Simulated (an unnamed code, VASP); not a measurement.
**Two plane-wave programs on ZrTiAl2O7**

```
CELL_PARAMETERS angstrom
-4.59535 4.64419 -0.22818
-4.79798 -0.43081 4.74661
0.32709 4.74310 4.64290
ATOMIC_POSITIONS crystal
O 0.85934 0.96141 0.28938
O 0.33752 0.98353 0.33130
O 0.91272 0.28770 0.43984
O 0.91388 0.89199 0.86594
O 0.45650 0.32556 0.32852
O 0.31814 0.86269 0.01472
O 0.82687 0.34596 0.94197
O 0.65228 0.63730 0.16118
O 0.13671 0.56963 0.16633
O 0.40134 0.31583 0.90881
O 0.53893 0.67121 0.66130
O 0.11771 0.61906 0.59071
O 0.63767 0.04048 0.66339
O 0.20278 0.14489 0.68406
Al 0.01196 0.03321 0.97447
Al 0.97985 0.95911 0.50238
Al 0.50825 0.98854 0.49996
Al 0.11763 0.39943 0.46610
Ti 0.52664 0.96735 0.02195
Ti 0.48431 0.53986 0.00958
Zr 0.01028 0.52899 0.96333
Zr 0.55138 0.41496 0.53745
```

Alike in both runs: functional PBE; k mesh 3 × 3 × 3; occupations gaussian, width 0.1 eV; no spin polarisation.

The unnamed code relaxed the structure, and its values are those at the end. VASP's run is a single point on that final structure, the one shown.

```csv
,VASP,unnamed code
version,VASP 6.6.1,unnamed code
potentials or method,"VASP PAW PBE potentials, release 64 (O, Al, Ti_sv, Zr_sv)","scalar-relativistic, plane waves, PAW"
plane-wave cutoff (eV),520,420
valence electrons in the cell,144,144
```

|  | VASP | unnamed code | unnamed code less VASP |
| --- | --- | --- | --- |
| gap on the k mesh at the Fermi level (eV) | 2.14 | 2.16 | +0.022 |
| least direct gap on the mesh (eV) | 2.20 | 2.22 | +0.022 |
| pressure (GPa) | 0.3 | 0.1 | -0.27 |
| rms of the force components (eV/Å) | 0.027 | 0.010 | -0.0169 |

Cost of the runs:

- unnamed code: 5.9 s of wall time on 4 threads of an AMD EPYC 9R45 (Zen 5), started by `dft run input.yaml --threads 4 --pin off --max-ram 9216MiB --backend cpu --events-out ev --progress --plain --runs-dir out`.

Each run was timed once on a shared host, so it is rough. The unnamed code's time covers its whole relaxation, of 2 steps. The unnamed code was a development build.
